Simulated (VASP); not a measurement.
# KC18 in VASP: single point with PBE

Aim: the single point of KC18 with PBE.

Program: VASP 6.6.1. These are calculated values, not measurements. Logs are shortened: lines on timing, memory, paths and dates and some standing lists are left out, and cuts for length are marked.

## 1. The cell of the first run

The cell holds a slab with vacuum, 19 atoms: a = 7.398 Å, b = 7.398 Å, c = 12.000 Å, α = 90.00°, β = 90.00°, γ = 120.00°.

## 2. Single point, PBE, collinear spin, zero start

INCAR

```
  ALGO = Normal
  EDIFF = 1E-7
  ENCUT = 520
  GGA = PE
  ISIF = 2
  ISMEAR = 0
  ISPIN = 2
  LASPH = True
  LCHARG = True
  LELF = True
  LORBIT = 11
  LREAL = Auto
  LVHAR = True
  LWAVE = False
  MAGMOM = 0 0 0 0 0 0 0 0 0 0 0 0 0 0 0 0 0 0 0
  NBANDS = 60
  NELM = 150
  PREC = Accurate
  SIGMA = 0.05
```

KPOINTS

```
k-points
0
Gamma
  2 2 1
```

POSCAR

```
KC18
1.0
    7.3980000000      0.0000000000      0.0000000000
   -3.6990000000      6.4068560000      0.0000000000
    0.0000000000      0.0000000000     12.0000000000
C K
18 1
Direct
   -0.0034806062     -0.0021450459      0.0848720833
    0.2185438423      0.1085015802      0.0851378333
   -0.0034813906      0.3305295140      0.0848813333
    0.2185439412      0.4419056710      0.0851418333
   -0.0031992698      0.6643319282      0.0825543333
    0.2189637036      0.7754140252      0.0848662500
    0.3296073349     -0.0025625673      0.0851350833
    0.5516328076      0.1080842148      0.0849131667
    0.3291867977      0.3305249876      0.0849219167
    0.5513429273      0.4416017778      0.0825780000
    0.3296075119      0.6640344344      0.0851318333
    0.5516348197      0.7754118401      0.0848999167
    0.6630113839     -0.0025622552      0.0851469167
    0.8851415561      0.1085023606      0.0851275000
    0.6627069474      0.3302406048      0.0825697500
    0.8854349389      0.4416052117      0.0825585000
    0.6627085054      0.6643283383      0.0825639167
    0.8854362113      0.7756937256      0.0825565833
    0.7746401050      0.5533575282      0.2919425833
```

Potentials or basis: VASP PAW PBE potentials, release 64 (C, K_sv).

Launch:

```console
> cat potpaw_PBE.64/C/POTCAR potpaw_PBE.64/K_sv/POTCAR > POTCAR
> mpirun -np 1 vasp_std > vasp.out
```

OUTCAR:

```text
EDIFF = 1E-7
   ENCUT = 520
   GGA = PE
   ISIF = 2
   ISMEAR = 0
   ISPIN = 2
   LASPH = True
   LORBIT = 11
   LREAL = Auto
   NELM = 150
   PREC = Accurate

 ion  position               nearest neighbor table
   1  0.997  0.998  0.085-   2 1.42  14 1.42  18 1.42
   2  0.219  0.109  0.085-   9 1.42   1 1.42   7 1.42
   3  0.997  0.331  0.085-   4 1.42  14 1.42  16 1.42
   4  0.219  0.442  0.085-   9 1.42   3 1.42  11 1.42
   5  0.997  0.664  0.083-   6 1.42  18 1.43  16 1.43  19 2.89
   6  0.219  0.775  0.085-  11 1.42   7 1.42   5 1.42
   7  0.330  0.997  0.085-   6 1.42   8 1.42   2 1.42
   8  0.552  0.108  0.085-  13 1.42   7 1.42  15 1.42
   9  0.329  0.331  0.085-   2 1.42   4 1.42  10 1.42
  10  0.551  0.442  0.083-   9 1.42  15 1.43  17 1.43  19 2.89
  11  0.330  0.664  0.085-   6 1.42  12 1.42   4 1.42
  12  0.552  0.775  0.085-  13 1.42  11 1.42  17 1.42
  13  0.663  0.997  0.085-   8 1.42  12 1.42  14 1.42
  14  0.885  0.109  0.085-   1 1.42   3 1.42  13 1.42
  15  0.663  0.330  0.083-   8 1.42  10 1.43  16 1.43  19 2.89
  16  0.885  0.442  0.083-   3 1.42   5 1.43  15 1.43  19 2.89
  17  0.663  0.664  0.083-  12 1.42  10 1.43  18 1.43  19 2.89
  18  0.885  0.776  0.083-   1 1.42   5 1.43  17 1.43  19 2.89
  19  0.775  0.553  0.292-   5 2.89  18 2.89  16 2.89  17 2.89  15 2.89  10 2.89

  LATTYP: Found a hexagonal cell.
 ALAT       =     7.3980000000
 C/A-ratio  =     1.6220600162

  Lattice vectors:

 A1 = (   7.3980000000,   0.0000000000,   0.0000000000)
 A2 = (  -3.6990000000,   6.4068560000,   0.0000000000)
 A3 = (   0.0000000000,   0.0000000000,  12.0000000000)

Analysis of symmetry for initial positions (statically):
=====================================================================
 Subroutine PRICEL returns:
 Original cell was already a primitive cell.

 Routine SETGRP: Setting up the symmetry group for a
 hexagonal supercell.

 Subroutine GETGRP returns: Found  1 space group operations
 (whereof  1 operations were pure point group operations)
 out of a pool of 24 trial point group operations.

The static configuration has the point symmetry C_1 .

Analysis of symmetry for dynamics (positions and initial velocities):
=====================================================================
 Subroutine PRICEL returns:
 Original cell was already a primitive cell.

 Routine SETGRP: Setting up the symmetry group for a
 hexagonal supercell.

 Subroutine GETGRP returns: Found  1 space group operations
 (whereof  1 operations were pure point group operations)
 out of a pool of 24 trial point group operations.

The dynamic configuration has the point symmetry C_1 .

Analysis of structural, dynamic, and magnetic symmetry:
=====================================================================
 Subroutine PRICEL returns:
 Original cell was already a primitive cell.

 Routine SETGRP: Setting up the symmetry group for a
 hexagonal supercell.

 Subroutine GETGRP returns: Found  1 space group operations
 (whereof  1 operations were pure point group operations)
 out of a pool of 24 trial point group operations.

The overall configuration has the point symmetry C_1 .

 Subroutine INISYM returns: Found  1 space group operations
 (whereof  1 operations are pure point group operations),
 and found     1 'primitive' translations

----------------------------------------------------------------------------------------

                                     Primitive cell

  volume of cell :     568.7750

  direct lattice vectors                    reciprocal lattice vectors
     7.398000000  0.000000000  0.000000000     0.135171668  0.078041398  0.000000000
    -3.699000000  6.406856000  0.000000000     0.000000000  0.156082796  0.000000000
     0.000000000  0.000000000 12.000000000     0.000000000  0.000000000  0.083333333

  length of vectors
     7.398000000  7.398000054 12.000000000     0.156082797  0.156082796  0.083333333

  position of ions in fractional coordinates (direct lattice)
     0.996519394  0.997854954  0.084872083
     0.218543842  0.108501580  0.085137833
     0.996518609  0.330529514  0.084881333
     0.218543941  0.441905671  0.085141833
     0.996800730  0.664331928  0.082554333
     0.218963704  0.775414025  0.084866250
[... 11 lines left out ...]
     0.885436211  0.775693726  0.082556583
     0.774640105  0.553357528  0.291942583

  ion indices of the primitive-cell ions
   primitive index   ion index
                 1           1
                 2           2
                 3           3
                 4           4
                 5           5
                 6           6
[... 11 lines left out ...]
                18          18
                19          19

----------------------------------------------------------------------------------------

 KPOINTS: k-points

Automatic generation of k-mesh.
 Grid dimensions read from file:
 generate k-points for:    2    2    1

 Generating k-lattice:

  Cartesian coordinates                     Fractional coordinates (reciprocal lattice)
     0.067585834  0.039020699  0.000000000     0.500000000  0.000000000  0.000000000
     0.000000000  0.078041398  0.000000000     0.000000000  0.500000000  0.000000000
     0.000000000  0.000000000  0.083333333     0.000000000  0.000000000  1.000000000

  Length of vectors
     0.078041399  0.078041398  0.083333333

  Shift w.r.t. Gamma in fractional coordinates (k-lattice)
     0.000000000  0.000000000  0.000000000

 Subroutine IBZKPT returns following result:
 ===========================================

 Found      4 irreducible k-points:

 Following reciprocal coordinates:
            Coordinates               Weight
  0.000000  0.000000  0.000000      1.000000
  0.500000  0.000000  0.000000      1.000000
  0.000000  0.500000  0.000000      1.000000
  0.500000  0.500000  0.000000      1.000000
   k-points           NKPTS =      4   k-points in BZ     NKDIM =      4   number of bands    NBANDS=     60
   number of dos      NEDOS =    301   number of ions     NIONS =     19
   total plane-waves  NPLWV = 282240
   dimension x,y,z NGX =    56 NGY =   56 NGZ =   90
   dimension x,y,z NGXF=   112 NGYF=  112 NGZF=  180
   ions per type =              18   1
   NGX,Y,Z   is equivalent  to a cutoff of  12.58, 12.58, 12.47 a.u.
   NGXF,Y,Z  is equivalent  to a cutoff of  25.17, 25.17, 24.94 a.u.
 SYSTEM =  unknown system
   PREC   = accura    normal or accurate (medium, high low for compatibility)
   ISTART =      0    job   : 0-new  1-cont  2-samecut
   ICHARG =      2    charge: 1-file 2-atom 10-const
   ISPIN  =      2    spin polarized calculation?
   LNONCOLLINEAR =      F non collinear calculations
   LSORBIT =      F    spin-orbit coupling
   LASPH  =      T    aspherical Exc in radial PAW
   ENCUT  =  520.0 eV  38.22 Ry    6.18 a.u.  13.76 13.76 22.31*2*pi/ulx,y,z
   NELM   =    150;   NELMIN=  2; NELMDL= -5     # of ELM steps
   EDIFF  = 0.1E-06   stopping-criterion for ELM
   LREAL  =      T    real-space projection
   EDIFFG = 0.1E-05   stopping-criterion for IOM
   NSW    =      0    number of steps for IOM
   IBRION =     -1    ionic relax: 0-MD 1-quasi-New 2-CG
   NFREE  =      0    steps in history (QN), initial steepest desc. (CG)
   ISIF   =      2    stress and relaxation
   ISYM   =      2    0-nonsym 1-usesym 2-fastsym
   POTIM  = 0.5000    time-step for ionic-motion
   TEBEG  =    0.0;   TEEND  =   0.0 temperature during run
   PSTRESS=    0.0 pullay stress
   NELECT =      81.0000    total number of electrons
   NUPDOWN=      -1.0000    fix difference up-down
   EMIN   =  10.00;   EMAX   =-10.00  energy-range for DOS
   EFERMI =   0.00;   METHOD = LEGACY
   ISMEAR =     0;   SIGMA  =   0.05  broadening in eV -4-tet -1-fermi 0-gaus
   EFERMI_NEDOS =   21; number of points for ismear=-14 and -15
   IALGO  =     38    algorithm
   IMIX   =      4    mixing-type and parameters
     AMIX     =   0.40;   BMIX     =  1.00
     AMIX_MAG =   1.60;   BMIX_MAG =  1.00
  volume/ion in A,a.u.               =      29.94       202.01
  Fermi-wavevector in a.u.,A,eV,Ry     =   0.854915  1.615555  9.944224  0.730880
  Thomas-Fermi vector in A             =   1.971584
   LORBIT       =     11    0 simple, 1 ext, 2 COOP (PROOUT), +10 PAW based schemes
   GGA     = PE    functional components
   LHFCALC =     F    Hartree Fock is set to
   AEXX    =    0.0000 exact exchange contribution
   IVDW    =     0    specifies the selected vdW correction
   LEPSILON=     F    determine dielectric tensor
   LRPA    =     F    only Hartree local field effects (RPA)
 spin polarized calculation
 Gauss-broadening in eV      SIGMA  =   0.05
  energy-cutoff  :      520.00
  volume of cell :      568.78
 maximum number of plane-waves:     15363
 NGX is ok and might be reduce to    56

 number of electron      81.0000001 magnetization      -0.0000000

 number of electron      81.0000001 magnetization       0.0000000

 Free energy of the ion-electron system (eV)
  ---------------------------------------------------
  ext. energy  EPLUGINS =         0.00000000
  ---------------------------------------------------
  free energy    TOTEN  =      -167.23873213 eV

  energy without entropy =     -167.23873213  energy(sigma->0) =     -167.23873213

 E-fermi :   0.1247     XC(G=0):  -3.9975

 val. band max:       -0.1338435103   @ k =   0.0000   0.0000   0.0000
 cond. band min:       0.4980020712   @ k =   0.0000   0.0000   0.0000
 fundamental gap:      0.6318455816
 Fermi energy:         0.1246856184

 spin component 1

 k-point     1 :       0.0000    0.0000    0.0000
  band No.  band energies     occupation
      1     -32.7958      1.00000
      2     -19.5470      1.00000
      3     -17.1916      1.00000
      4     -17.0111      1.00000
      5     -17.0110      1.00000
      6     -16.8857      1.00000
[... 44 lines left out ...]
     51       4.7074      0.00000
     52       4.7783      0.00000
[... 163 lines left out ...]
     51       3.7356      0.00000
     52       3.8531      0.00000
 Fermi energy:         0.1246856184

 spin component 2

 k-point     1 :       0.0000    0.0000    0.0000
  band No.  band energies     occupation
      1     -32.7958      1.00000
      2     -19.5470      1.00000
      3     -17.1916      1.00000
      4     -17.0111      1.00000
      5     -17.0110      1.00000
      6     -16.8857      1.00000
[... 44 lines left out ...]
     51       4.7074      0.00000
     52       4.7783      0.00000
[... 163 lines left out ...]
     51       3.7355      0.00000
     52       3.8531      0.00000
 [bands above 52 left out]

------------------------ aborting loop because EDIFF is reached ----------------------------------------

  FORCE on cell =-STRESS in cart. coord.  units (eV):
  Direction    XX          YY          ZZ          XY          YZ          ZX
  --------------------------------------------------------------------------------------
  -------------------------------------------------------------------------------------
  Total        6.0907698      6.0914868     -0.4206056     -0.0056923     -0.0095551     -0.0092191
  in kB       17.1570349     17.1590546     -1.1848001     -0.0160346     -0.0269157     -0.0259692
  external PRESSURE =      11.0437631 kB  Pullay stress =       0.0000000 kB

 VOLUME and BASIS-vectors are now :
 -----------------------------------------------------------------------------
  energy-cutoff  :      520.00
  volume of cell :      568.78
      direct lattice vectors                 reciprocal lattice vectors
     7.398000000  0.000000000  0.000000000     0.135171668  0.078041398  0.000000000
    -3.699000000  6.406856000  0.000000000     0.000000000  0.156082796  0.000000000
     0.000000000  0.000000000 12.000000000     0.000000000  0.000000000  0.083333333

 POSITION                                       TOTAL-FORCE (eV/Angst)
 -----------------------------------------------------------------------------------
      3.68119      6.39311      1.01846         0.001713     -0.002217     -0.002294
      1.21544      0.69515      1.02165        -0.002333     -0.001064      0.000315
      6.14962      2.11765      1.01858         0.002675      0.004613     -0.002626
     -0.01782      2.83123      1.02170        -0.008282      0.001487      0.000710
      4.91697      4.25628      0.99065         0.009833     -0.000462     -0.007061
     -1.24836      4.96797      1.01839         0.000964     -0.003423      0.001118
[... 11 lines left out ...]
      3.68117      4.96976      0.99068        -0.003222      0.003517     -0.008096
      3.68392      3.54528      3.50331        -0.006345     -0.000914      0.038838
 -----------------------------------------------------------------------------------
    total drift:                               -0.004652      0.008244     -0.010081

  FREE ENERGIE OF THE ION-ELECTRON SYSTEM (eV)
  ---------------------------------------------------
  free  energy   TOTEN  =      -167.2387321282 eV

  energy  without entropy=     -167.2387321282  energy(sigma->0) =     -167.23873213

 total charge

# of ion       s       p       d       tot
------------------------------------------
    1        0.860   1.798   0.000   2.658
    2        0.861   1.797   0.000   2.657
    3        0.860   1.798   0.000   2.658
    4        0.861   1.796   0.000   2.657
    5        0.859   1.799   0.000   2.658
    6        0.860   1.798   0.000   2.658
[... 11 lines left out ...]
   18        0.859   1.799   0.000   2.658
   19        1.952   5.574   0.043   7.569
--------------------------------------------------
tot         17.435  37.930   0.043  55.408

 magnetization (x)

# of ion       s       p       d       tot
------------------------------------------
    1        0.000   0.000   0.000   0.000
    2        0.000   0.000   0.000   0.000
    3       -0.000  -0.000   0.000  -0.000
    4       -0.000  -0.000   0.000  -0.000
    5        0.000   0.000   0.000   0.000
    6       -0.000   0.000   0.000  -0.000
[... 11 lines left out ...]
   18        0.000   0.000   0.000   0.000
   19        0.000   0.000  -0.000   0.000
--------------------------------------------------
tot          0.000   0.000  -0.000   0.000
```

Run time: 14 min. Hardware: 1 thread of Intel Xeon Platinum 8259CL at 2.50GHz (Skylake/Cascade Lake), shared host; peak memory 0.88 GiB.

Results:

```yaml
Free_energy: -167.2387 eV
Largest_force: 0.039 eV/Å
Net_moment: 0.00 μB per cell
Valence_electrons_inside_the_program's_atomic_spheres: C 2.66; K 7.57
```

Forces on the atoms (eV/Å):
```
C    0.002 -0.002 -0.002
C   -0.002 -0.001  0.000
C    0.003  0.005 -0.003
C   -0.008  0.001  0.001
C    0.010  0.000 -0.007
C    0.001 -0.003  0.001
C    0.000  0.005  0.001
C   -0.003 -0.004 -0.003
C    0.008  0.002 -0.004
C    0.001  0.005  0.000
C   -0.004 -0.002  0.002
C    0.004  0.001 -0.003
C   -0.003  0.001 -0.003
C   -0.004 -0.003  0.002
C   -0.004 -0.004 -0.004
C    0.009 -0.005 -0.007
C    0.000  0.004 -0.001
C   -0.003  0.004 -0.008
K   -0.006 -0.001  0.039
```

Caveat: the k points lie up to 0.49 Å⁻¹ apart; there is no dipole correction, which matters where the two faces differ; no moment was typed at the start, so none could form.
